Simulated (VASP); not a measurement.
AlSi11HO24 (a cell with a defect): single point with PBE

AlSi11HO24 (a cell with a defect):

```
Si O Al H
1.0
    -2.51041    4.34816    5.50927
     5.02082    0.00000    5.50927
     5.02082    8.69631    0.00000
Si O Al H
11 24 1 1
Direct
  0.40246 0.90749 0.04242
  0.92025 0.41624 0.27745
  0.99881 0.98830 0.26210
  0.50829 0.49222 0.00314
  0.09773 0.55830 0.45101
  0.59378 0.06165 0.20125
  0.40778 0.94813 0.53495
  0.91196 0.42434 0.78114
  0.00448 0.99915 0.76509
  0.11037 0.56442 0.93970
  0.59866 0.06376 0.71273
  0.07743 0.46545 0.33243
  0.55912 0.95121 0.10044
  0.05964 0.79602 0.38911
  0.56982 0.29448 0.12473
  0.18045 0.01120 0.11639
  0.70240 0.51633 0.35794
  0.31363 0.46839 0.47628
  0.81550 0.96688 0.22010
  0.42362 0.67332 0.07886
  0.94052 0.18020 0.32404
  0.43334 0.03406 0.35918
  0.96627 0.49812 0.10000
  0.07819 0.47812 0.82288
  0.56183 0.02061 0.57880
  0.07089 0.80236 0.88783
  0.54897 0.31416 0.67696
  0.18385 0.03457 0.61940
  0.69493 0.53025 0.86381
  0.34359 0.46896 0.93768
  0.82398 0.97696 0.71837
  0.45242 0.71242 0.57942
  0.93275 0.18775 0.83309
  0.44263 0.00094 0.86590
  0.93415 0.50547 0.60580
  0.50545 0.51284 0.51014
  0.48087 0.36433 0.76570
```

- Program: VASP 6.6.1
- Task: single point
- Functional: PBE
- Potentials or basis: VASP PAW PBE potentials, release 64 (Si, O, Al, H)
- Cutoff: 520 eV
- k mesh: 1 × 1 × 1, shifted
- Occupations: fermi-dirac, width 0.01 eV
- Spin: no spin polarisation

```json
{
  "Largest force": "0.060 eV/Å"
}
```

Forces on the atoms (eV/Å):
```
Si   0.017 -0.010  0.004
Si  -0.025 -0.016  0.008
Si   0.008  0.006 -0.005
Si   0.001  0.024 -0.014
Si   0.000 -0.024 -0.008
Si  -0.010 -0.002  0.005
Si   0.024 -0.033  0.037
Si   0.016  0.000  0.007
Si  -0.004  0.014 -0.005
Si  -0.008  0.005 -0.012
Si   0.003 -0.025  0.019
O    0.011  0.002 -0.002
O    0.013 -0.009  0.001
O   -0.015 -0.001 -0.008
O   -0.008 -0.016 -0.006
O    0.002  0.012 -0.003
O    0.044  0.012 -0.031
O   -0.009  0.039  0.036
O    0.015  0.004  0.006
O   -0.006 -0.013  0.009
O    0.002 -0.010  0.008
O   -0.008  0.010  0.001
O   -0.006  0.015  0.009
O    0.001 -0.011 -0.011
O    0.003 -0.019 -0.023
O   -0.012 -0.009 -0.004
O   -0.032 -0.010 -0.014
O   -0.005  0.015 -0.003
O   -0.002  0.005 -0.004
O   -0.009  0.001  0.008
O    0.006  0.017  0.015
O   -0.044  0.004 -0.040
O    0.000 -0.008  0.003
O   -0.004  0.009  0.003
O   -0.005  0.003  0.009
Al  -0.009  0.004 -0.008
H    0.053  0.014  0.012
```

Levels at points of the mesh, in eV from the Fermi level:
```
           k point  band 93  band 94  band 95  band 96  band 97  band 98
(0.25, 0.25, 0.25)    -0.21    -0.15    -0.10     0.00     6.08     7.81
```

Wall time 3.8 min on 1 thread of Intel(R) Xeon(R) Processor (Emerald Rapids), with other jobs on the host, peak memory 0.56 GiB.

Caveat: the k points lie up to 0.92 Å⁻¹ apart, too coarse for converged energies and pressures of a metal; the cell carries a net charge on a neutralising background, which shifts energy and pressure; the cell is charged against a uniform background, so pressure and absolute levels hang on convention; an odd number of electrons without spin polarisation forces a metal; a magnetic or distorted state may lie lower.
